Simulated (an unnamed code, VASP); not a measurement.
Zn2SiN2 in VASP and in the unnamed code

```xyz
5
Lattice="2.7641 0.0000 0.0000 -1.3821 2.3938 0.0000 0.0000 0.0000 13.7479" Properties=species:S:1:pos:R:3 pbc="T T T"
Zn    0.0000    0.0000   11.1223
Zn    0.0000    0.0000    2.6255
Si    0.0000    0.0000    0.0000
N     0.0000    0.0000    6.3237
N     0.0000    0.0000    7.4242
```

Alike in both runs: functional PBE; k mesh 6 × 6 × 4; occupations gaussian, width 0.1 eV; no spin polarisation.

The unnamed code relaxed the structure, and its values are those at the end. VASP's run is a single point on that final structure, the one shown.

|  | VASP | unnamed code |
| --- | --- | --- |
| version | VASP 6.6.1 | unnamed code |
| potentials or method | VASP PAW PBE potentials, release 64 (Zn, Si, N) | scalar-relativistic, plane waves, PAW |
| plane-wave cutoff (eV) | 520 | 420 |
| valence electrons in the cell | 38 | 38 |

|  | VASP | unnamed code | unnamed code less VASP |
| --- | --- | --- | --- |
| gap on the k mesh at the Fermi level (eV) | none | none | - |
| pressure (GPa) | 1.2 | 0.1 | -1.14 |
| rms of the force components (eV/Å) | 0.675 | 0.011 | -0.6636 |

A gap of «none» marks a metal or a gap that the smearing closes.

The k mesh is coarse, so the values compare programs but aren't converged. Noted on VASP's run: the standard files for N, O and F lose accuracy on very short bonds.

Cost of the runs:

|  | VASP | unnamed code |
| --- | --- | --- |
| wall time | not given | 89 s |
| run on | 1 core | 1 thread |
| processor | AMD EPYC 9R45 (Zen 5) | Arm Neoverse V2 |
| launch command | `mpirun -np 1 vasp_std > vasp.out` | `dft run input.yaml --threads 1 --pin off --max-ram 2560MiB --backend cpu --events-out ev --progress --plain --runs-dir out` |

Each run was timed once on a shared host, so it is rough. The unnamed code's time covers its whole relaxation, of 37 steps. The unnamed code was a development build.
